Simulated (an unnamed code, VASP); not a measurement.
## Pt: VASP beside the unnamed code

Contents of INCAR:

```
SYSTEM = Pt
PREC     = Accurate       ! precision mode
ENCUT    = 520            ! plane-wave cutoff, eV
EDIFF    = 1E-7           ! SCF threshold, eV
ISMEAR   = -1             ! smearing method
SIGMA    = 0.1            ! smearing width, eV
LREAL    = .FALSE.        ! projectors in reciprocal space
LASPH    = .TRUE.         ! aspherical terms in the spheres
NELM     = 60             ! most SCF steps
ALGO     = Normal         ! electronic algorithm
ISIF     = 2              ! what is computed and relaxed
LWAVE    = .FALSE.        ! write WAVECAR
LCHARG   = .TRUE.         ! write CHGCAR
LELF     = .TRUE.         ! ELF
LVHAR    = .TRUE.       
NBANDS   = 11             ! bands
```

The input KPOINTS:

```
regular mesh
0
G
  23 23 23
  0 0 0
```

The input POSCAR:

```
Pt
1.0
    0.0000000000      1.9474302067      1.9474302067
    1.9474302067      0.0000000000      1.9474302067
    1.9474302067      1.9474302067      0.0000000000
Pt
1
Direct
    0.0000000000      0.0000000000      0.0000000000
```

Input for the unnamed code:

```yaml
crystal:
  lattice:
    - [0.0, 1.9474302067, 1.9474302067]
    - [1.9474302067, 0.0, 1.9474302067]
    - [1.9474302067, 1.9474302067, 0.0]
  atoms:
    - { symbol: Pt, position: [0.0, 0.0, 0.0] }
hamiltonian:
  xc: lda
  pseudopotentials:
    kind: paw
    paw:
      Pt: "pseudopotentials/Pt.paw"
basis:
  ecutwfc: 420
  fft_grid_basis: typed
kpoints:
  mp_grid: { grid: [23, 23, 23], shift: [0, 0, 0] }
magnetization:
  spin_polarized: false
scf:
  occupations: { method: fermi_dirac, width: 0.1 }
output:
  stress: true
```

Alike in both runs: task single point; functional LDA; k mesh 23 × 23 × 23; occupations fermi-dirac, width 0.1 eV; no spin polarisation.

```csv
,VASP,unnamed code
version,VASP 6.6.1,unnamed code
potentials or method,"VASP PAW LDA potentials, release 64 (Pt), cutoff 520 eV","plane waves (420 eV) with PAW, scalar-relativistic"
valence electrons in the cell,10,18
```

|  | VASP | unnamed code | unnamed code less VASP |
| --- | --- | --- | --- |
| pressure (GPa) | 0.9 | 0.1 | -0.76 |

LDA's correlation is that of Perdew and Zunger in VASP and of Perdew and Wang (1992) in the unnamed code. VASP's potentials hold 10 valence electrons a cell and the unnamed code's 18, so a difference there can come from the potentials and not from the codes.

Spin-orbit coupling is off throughout.
